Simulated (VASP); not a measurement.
# WS2 in VASP: single point with PBEsol+D3(BJ)

Aim: the single point of WS2 with PBEsol+D3(BJ).

Program: VASP 6.6.1. These are calculated values, not measurements. Logs are shortened: lines on timing, memory, paths and dates and some standing lists are left out, and cuts for length are marked.

**1. The cell of the first run**

The cell holds a slab with vacuum, 3 atoms: a = 3.124 Å, b = 3.124 Å, c = 25.940 Å, α = 90.00°, β = 90.00°, γ = 120.00°.

**2. Single point, PBEsol+D3(BJ)**

Input file INCAR:

```
PREC = Accurate
ENCUT = 400
EDIFF = 1E-6
ISMEAR = 0
SIGMA = 0.04
LREAL = F
LASPH = T
NELM = 120
ALGO = Normal
ISIF = 2
LWAVE = F
LCHARG = F
LDIPOL = T
IDIPOL = 3
DIPOL = 0.5 0.5 0.361
GGA = PS
IVDW = 12
NBANDS = 20
GGA_COMPAT = F
NELMDL = -8
```

Input file KPOINTS:

```
Automatic mesh
0
Gamma
  12 12 1
```

Input file POSCAR:

```
WS2
1.0
    3.1238467834      0.0000000000      0.0000000000
   -1.5619233917      2.7053306720      0.0000000000
    0.0000000000      0.0000000000     25.9400000000
S W
2 1
Direct
    0.6666666667      0.3333333333      0.3008399270
    0.6666666667      0.3333333333      0.4218395806
    0.3333333333      0.6666666667      0.3614528967
```

Potentials or basis: VASP PAW PBE potentials, release 64 (S, W_sv).

The run is started by

```console
$ cat potpaw_PBE.64/S/POTCAR potpaw_PBE.64/W_sv/POTCAR > POTCAR
$ mpirun -np 1 vasp_std > vasp.out
```

OUTCAR:

```text
PREC = Accurate
   ENCUT = 400
   EDIFF = 1E-6
   ISMEAR = 0
   LREAL = F
   LASPH = T
   NELM = 120
   ISIF = 2
   GGA = PS
   IVDW = 12
   NELMDL = -8
 IVDW          = 12

 ion  position               nearest neighbor table
   1  0.667  0.333  0.301-   3 2.39   3 2.39   3 2.39
   2  0.667  0.333  0.422-   3 2.39   3 2.39   3 2.39
   3  0.333  0.667  0.361-   2 2.39   2 2.39   2 2.39   1 2.39   1 2.39   1 2.39

  LATTYP: Found a hexagonal cell.
 ALAT       =     3.1238467834
 C/A-ratio  =     8.3038643694

  Lattice vectors:

 A1 = (   3.1238467834,   0.0000000000,   0.0000000000)
 A2 = (  -1.5619233917,   2.7053306720,   0.0000000000)
 A3 = (   0.0000000000,   0.0000000000,  25.9400000000)

Analysis of symmetry for initial positions (statically):
=====================================================================
 Subroutine PRICEL returns:
 Original cell was already a primitive cell.

 Routine SETGRP: Setting up the symmetry group for a
 hexagonal supercell.

 Subroutine GETGRP returns: Found  6 space group operations
 (whereof  6 operations were pure point group operations)
 out of a pool of 24 trial point group operations.

The static configuration has the point symmetry C_3v.

Analysis of symmetry for dynamics (positions and initial velocities):
=====================================================================
 Subroutine PRICEL returns:
 Original cell was already a primitive cell.

 Routine SETGRP: Setting up the symmetry group for a
 hexagonal supercell.

 Subroutine GETGRP returns: Found  6 space group operations
 (whereof  6 operations were pure point group operations)
 out of a pool of 24 trial point group operations.

The dynamic configuration has the point symmetry C_3v.

 Subroutine INISYM returns: Found  6 space group operations
 (whereof  6 operations are pure point group operations),
 and found     1 'primitive' translations

----------------------------------------------------------------------------------------

                                     Primitive cell

  volume of cell :     219.2199

  direct lattice vectors                    reciprocal lattice vectors
     3.123846783  0.000000000  0.000000000     0.320118133  0.184820290  0.000000000
    -1.561923392  2.705330672  0.000000000     0.000000000  0.369640580  0.000000000
     0.000000000  0.000000000 25.940000000     0.000000000  0.000000000  0.038550501

  length of vectors
     3.123846783  3.123846783 25.940000000     0.369640580  0.369640580  0.038550501

  position of ions in fractional coordinates (direct lattice)
     0.666666667  0.333333333  0.300839927
     0.666666667  0.333333333  0.421839581
     0.333333333  0.666666667  0.361452897

  ion indices of the primitive-cell ions
   primitive index   ion index
                 1           1
                 2           2
                 3           3

----------------------------------------------------------------------------------------

 KPOINTS: Automatic mesh

Automatic generation of k-mesh.
 Grid dimensions read from file:
 generate k-points for:   12   12    1

 Generating k-lattice:

  Cartesian coordinates                     Fractional coordinates (reciprocal lattice)
     0.026676511  0.015401691  0.000000000     0.083333333  0.000000000  0.000000000
     0.000000000  0.030803382  0.000000000     0.000000000  0.083333333  0.000000000
     0.000000000  0.000000000  0.038550501     0.000000000  0.000000000  1.000000000

  Length of vectors
     0.030803382  0.030803382  0.038550501

  Shift w.r.t. Gamma in fractional coordinates (k-lattice)
     0.000000000  0.000000000  0.000000000

 Subroutine IBZKPT returns following result:
 ===========================================

 Found     19 irreducible k-points:

 Following reciprocal coordinates:
            Coordinates               Weight
  0.000000  0.000000  0.000000      1.000000
  0.083333 -0.000000  0.000000      6.000000
  0.166667 -0.000000  0.000000      6.000000
  0.250000  0.000000  0.000000      6.000000
  0.333333 -0.000000  0.000000      6.000000
  0.416667 -0.000000  0.000000      6.000000
[... 11 lines left out ...]
  0.333333  0.250000  0.000000     12.000000
  0.333333  0.333333  0.000000      2.000000
   k-points           NKPTS =     19   k-points in BZ     NKDIM =     19   number of bands    NBANDS=     20
   number of dos      NEDOS =    301   number of ions     NIONS =      3
   total plane-waves  NPLWV =  72000
   dimension x,y,z NGX =    20 NGY =   20 NGZ =  180
   dimension x,y,z NGXF=    40 NGYF=   40 NGZF=  360
   ions per type =               2   1
   NGX,Y,Z   is equivalent  to a cutoff of  10.64, 10.64, 11.54 a.u.
   NGXF,Y,Z  is equivalent  to a cutoff of  21.29, 21.29, 23.07 a.u.
 SYSTEM =  unknown system
   PREC   = accura    normal or accurate (medium, high low for compatibility)
   ISTART =      0    job   : 0-new  1-cont  2-samecut
   ICHARG =      2    charge: 1-file 2-atom 10-const
   ISPIN  =      1    spin polarized calculation?
   LNONCOLLINEAR =      F non collinear calculations
   LSORBIT =      F    spin-orbit coupling
   LASPH  =      T    aspherical Exc in radial PAW
   ENCUT  =  400.0 eV  29.40 Ry    5.42 a.u.   5.09  5.09 42.30*2*pi/ulx,y,z
   NELM   =    120;   NELMIN=  2; NELMDL= -8     # of ELM steps
   EDIFF  = 0.1E-05   stopping-criterion for ELM
   LREAL  =      F    real-space projection
   EDIFFG = 0.1E-04   stopping-criterion for IOM
   NSW    =      0    number of steps for IOM
   IBRION =     -1    ionic relax: 0-MD 1-quasi-New 2-CG
   NFREE  =      0    steps in history (QN), initial steepest desc. (CG)
   ISIF   =      2    stress and relaxation
   ISYM   =      2    0-nonsym 1-usesym 2-fastsym
   POTIM  = 0.5000    time-step for ionic-motion
   TEBEG  =    0.0;   TEEND  =   0.0 temperature during run
   PSTRESS=    0.0 pullay stress
   NELECT =      26.0000    total number of electrons
   NUPDOWN=      -1.0000    fix difference up-down
   EMIN   =  10.00;   EMAX   =-10.00  energy-range for DOS
   EFERMI =   0.00;   METHOD = LEGACY
   ISMEAR =     0;   SIGMA  =   0.04  broadening in eV -4-tet -1-fermi 0-gaus
   EFERMI_NEDOS =   21; number of points for ismear=-14 and -15
   IALGO  =     38    algorithm
   IMIX   =      4    mixing-type and parameters
     AMIX     =   0.40;   BMIX     =  1.00
     AMIX_MAG =   1.60;   BMIX_MAG =  1.00
  volume/ion in A,a.u.               =      73.07       493.12
  Fermi-wavevector in a.u.,A,eV,Ry     =   0.804339  1.519981  8.802447  0.646962
  Thomas-Fermi vector in A             =   1.912377
   LORBIT       =      0    0 simple, 1 ext, 2 COOP (PROOUT), +10 PAW based schemes
   GGA     = PS    functional components
   LHFCALC =     F    Hartree Fock is set to
   AEXX    =    0.0000 exact exchange contribution
   IVDW    =    12    specifies the selected vdW correction
   LEPSILON=     F    determine dielectric tensor
   LRPA    =     F    only Hartree local field effects (RPA)
 non-spin polarized calculation
 Gauss-broadening in eV      SIGMA  =   0.04
  energy-cutoff  :      400.00
  volume of cell :      219.22
 maximum number of plane-waves:      4009
   NGX = 11   NGY = 11   NGZ = 85

 dipolmoment           0.000000      0.000000     -0.000068 electrons x Angstroem

 number of electron      26.0000003 magnetization

 dipolmoment           0.000000      0.000000      0.000170 electrons x Angstroem

 Free energy of the ion-electron system (eV)
  ---------------------------------------------------
  ext. energy  EPLUGINS =         0.00000000
  ---------------------------------------------------
  free energy    TOTEN  =       -25.24119802 eV

  energy without entropy =      -25.24119802  energy(sigma->0) =      -25.24119802

 E-fermi :  -2.4742     XC(G=0):  -3.0413

 val. band max:       -2.6685877858   @ k =   0.3333   0.3333   0.0000
 cond. band min:      -0.6648905492   @ k =   0.1667   0.1667   0.0000
 fundamental gap:      2.0036972366
 Fermi energy:        -2.4741744676

 k-point     1 :       0.0000    0.0000    0.0000
  band No.  band energies     occupation
      1     -76.5415      2.00000
      2     -40.8402      2.00000
      3     -40.6195      2.00000
      4     -40.6195      2.00000
      5     -17.6489      2.00000
      6     -15.9421      2.00000
[... 12 lines left out ...]
     19       2.7201      0.00000
     20       3.0216      0.00000

 k-point     2 :       0.0833   -0.0000    0.0000
  band No.  band energies     occupation
      1     -76.5400      2.00000
      2     -40.8350      2.00000
      3     -40.6477      2.00000
      4     -40.6260      2.00000
      5     -17.5243      2.00000
      6     -15.8957      2.00000
[... 12 lines left out ...]
     19       2.8637      0.00000
     20       3.2790      0.00000

 k-point     3 :       0.1667   -0.0000    0.0000
  band No.  band energies     occupation
      1     -76.5359      2.00000
      2     -40.8210      2.00000
      3     -40.7242      2.00000
      4     -40.6437      2.00000
      5     -17.1688      2.00000
      6     -15.7640      2.00000
[... 12 lines left out ...]
     19       3.2815      0.00000
     20       3.7397      0.00000

 k-point     4 :       0.2500    0.0000    0.0000
  band No.  band energies     occupation
      1     -76.5304      2.00000
      2     -40.8271      2.00000
      3     -40.8017      2.00000
      4     -40.6678      2.00000
      5     -16.6383      2.00000
      6     -15.5695      2.00000
[... 314 lines left out ...]
 k-point    18 :       0.3333    0.2500    0.0000
  band No.  band energies     occupation
      1     -76.5173      2.00000
      2     -40.9575      2.00000
      3     -40.8350      2.00000
      4     -40.7560      2.00000
      5     -15.0454      2.00000
      6     -14.9653      2.00000
[... 12 lines left out ...]
     19       5.2147      0.00000
     20       6.5421      0.00000

 k-point    19 :       0.3333    0.3333    0.0000
  band No.  band energies     occupation
      1     -76.5165      2.00000
      2     -40.9248      2.00000
      3     -40.8849      2.00000
      4     -40.7534      2.00000
      5     -14.9409      2.00000
      6     -14.9144      2.00000
[... 12 lines left out ...]
     19       4.5986      0.00000
     20       6.7192      0.00000

------------------------ aborting loop because EDIFF is reached ----------------------------------------

 vacuum level on the upper side and lower side of the slab       (xc-potential included)        -0.008        -0.011

 Edisp (eV)   -0.75697

 E8    (eV) :    -0.5102

  FORCE on cell =-STRESS in cart. coord.  units (eV):
  Direction    XX          YY          ZZ          XY          YZ          ZX
  --------------------------------------------------------------------------------------
  -------------------------------------------------------------------------------------
  Total       0.10823     0.10823     0.24192    -0.00000     0.00000     0.00000
  in kB       0.79100     0.79100     1.76805    -0.00000     0.00000     0.00000
  external pressure =        1.12 kB  Pullay stress =        0.00 kB

 VOLUME and BASIS-vectors are now :
 -----------------------------------------------------------------------------
  energy-cutoff  :      400.00
  volume of cell :      219.22
      direct lattice vectors                 reciprocal lattice vectors
     3.123846783  0.000000000  0.000000000     0.320118133  0.184820290  0.000000000
    -1.561923392  2.705330672  0.000000000     0.000000000  0.369640580  0.000000000
     0.000000000  0.000000000 25.940000000     0.000000000  0.000000000  0.038550501

 POSITION                                       TOTAL-FORCE (eV/Angst)
 -----------------------------------------------------------------------------------
      1.56192      0.90178      7.80379        -0.000000      0.000000     -0.034909
      1.56192      0.90178     10.94252         0.000000     -0.000000      0.136322
     -0.00000      1.80355      9.37609        -0.000000     -0.000000     -0.101413
 -----------------------------------------------------------------------------------
    total drift:                                0.000001     -0.000001      0.000004

  FREE ENERGIE OF THE ION-ELECTRON SYSTEM (eV)
  ---------------------------------------------------
  free  energy   TOTEN  =       -25.9981641455 eV

  energy  without entropy=      -25.9981641455  energy(sigma->0) =      -25.99816415

 vacuum level on the upper side and lower side of the slab         3.006         3.003
```

Run time: 2 min. Hardware: 1 thread of Intel Xeon 8481C, shared host; peak memory 0.26 GiB.

What came out:

* Free energy: -25.9982 eV
* Largest force: 0.136 eV/Å
* Band gap on the k mesh: 2.00 eV (least direct gap 2.03 eV)
* Dispersion energy per atom: -0.252 eV

Forces in eV/Å, atoms in the order of the input:
```
S    0.000  0.000 -0.035
S    0.000  0.000  0.136
W    0.000  0.000 -0.101
```

Caveat: the PAW data sets were made with another functional, which shifts forces and pressure a little; spin-orbit coupling is left out, which moves the levels of the heavy elements.
